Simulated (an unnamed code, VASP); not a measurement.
One calculation of BaO, two programs

```xyz
2
Lattice="0.0000 2.7500 2.8325 2.7500 0.0000 2.8325 2.7500 2.7500 0.0000" Properties=species:S:1:pos:R:3 pbc="T T T"
Ba    0.0000    0.0000    0.0000
O     2.7500    2.7500    2.8325
```

Change from the starting cell: zz strain of +3 %, crystal datasets.

Alike in both runs: task electric field gradients; functional LDA; k mesh 8 × 8 × 8; occupations fermi-dirac, width 0.02 eV; no spin polarisation.

|  | VASP | unnamed code |
| --- | --- | --- |
| version | VASP 6.6.1 | unnamed code |
| potentials or method | VASP PAW LDA potentials, release 64 (Ba_sv, O), cutoff 520 eV | all-electron PAW with datasets made for the crystal, scalar-relativistic |

The unnamed code gave:

```
gap on the k mesh at the Fermi level (eV)                     : 1.85
pressure (GPa)                                                : -4.7
traceless stress, the component that is largest in VASP (GPa) : -1.20
size of Vzz on the site where it differs most (V/Å²)          : 43.5
```

Task: Which values does VASP return?

Result: gap on the k mesh at the Fermi level (eV): 1.76; pressure (GPa): -3.0; traceless stress, the component that is largest in VASP (GPa): -1.62; size of Vzz on the site where it differs most (V/Å²): 46.7.

LDA's correlation is that of Perdew and Zunger in VASP and of Perdew and Wang (1992) in the unnamed code. The unnamed code ran all-electron here, and VASP with PAW potentials.

Spin-orbit coupling is off throughout.

Run times:

|  | VASP | unnamed code |
| --- | --- | --- |
| wall time | not given | 8.4 s |
| run on | 1 core | 1 thread |
| processor | Intel Xeon Platinum 8559C (Emerald Rapids) | Intel Xeon Platinum 8488C (Sapphire Rapids) |
| launch command | `mpirun -np 1 vasp_std > vasp.out` | `dft run input.yaml --threads 1 --pin off --max-ram 3072MiB --backend cpu --events-out ev --progress --plain --runs-dir out` |

Each run was timed once on a host shared with other jobs, which can slow it. A run may also have computed things that aren't shown. The unnamed code was a development build. These times show the scale of the cost.
